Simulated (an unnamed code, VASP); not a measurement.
GaN: VASP beside the unnamed code

```
CELL_PARAMETERS angstrom
-3.18000 0.00000 0.00000
-1.59000 -2.75396 0.00000
-3.18016 -1.83607 10.33200
ATOMIC_POSITIONS crystal
Ga 0.72914 0.72914 0.90625
Ga 0.06249 0.06249 0.40625
Ga 0.56249 0.56249 0.15625
Ga 0.22914 0.22914 0.65625
N 0.27083 0.27083 0.09375
N 0.93748 0.93748 0.59375
N 0.43749 0.43749 0.34375
N 0.10414 0.10414 0.84375
```

Alike in both runs: task single point; functional LDA; k mesh 10 × 10 × 3; occupations gaussian, width 0.05 eV; no spin polarisation.

|  | VASP | unnamed code |
| --- | --- | --- |
| version | VASP 6.6.1 | unnamed code |
| potentials or method | VASP PAW LDA potentials, release 64 (Ga_d, N), cutoff 520 eV | scalar-relativistic, plane waves, PAW |
| valence electrons in the cell | 72 | 72 |

VASP gave:

```
gap on the k mesh at the Fermi level (eV)                     : 1.35
least direct gap on the mesh (eV)                             : 1.35
pressure (GPa)                                                : -4.9
traceless stress, the component that is largest in VASP (GPa) : 5.27
rms of the force components (eV/Å)                            : 0.254
```

Which values does the unnamed code return?

gap on the k mesh at the Fermi level (eV): 1.33; least direct gap on the mesh (eV): 1.33; pressure (GPa): -5.9; traceless stress, the component that is largest in VASP (GPa): 5.39; rms of the force components (eV/Å): 0.252.

LDA's correlation is that of Perdew and Zunger in VASP and of Perdew and Wang (1992) in the unnamed code. Atom by atom the forces differ by 0.011 eV/Å (rms over components).

Run times:

|  | VASP | unnamed code |
| --- | --- | --- |
| wall time | not given | 16 s |
| run on | 1 core | 2 threads |
| processor | Intel Xeon Platinum 8488C (Sapphire Rapids) | Arm Neoverse V1 |
| launch command | `mpirun -np 1 vasp_std > vasp.out` | `dft run input.yaml --threads 2 --pin off --max-ram 5120MiB --backend cpu --events-out ev --progress --plain --runs-dir out` |

Each run was timed once on a host shared with other jobs, which can slow it. A time includes anything else that the run computed. The unnamed code was a development build.
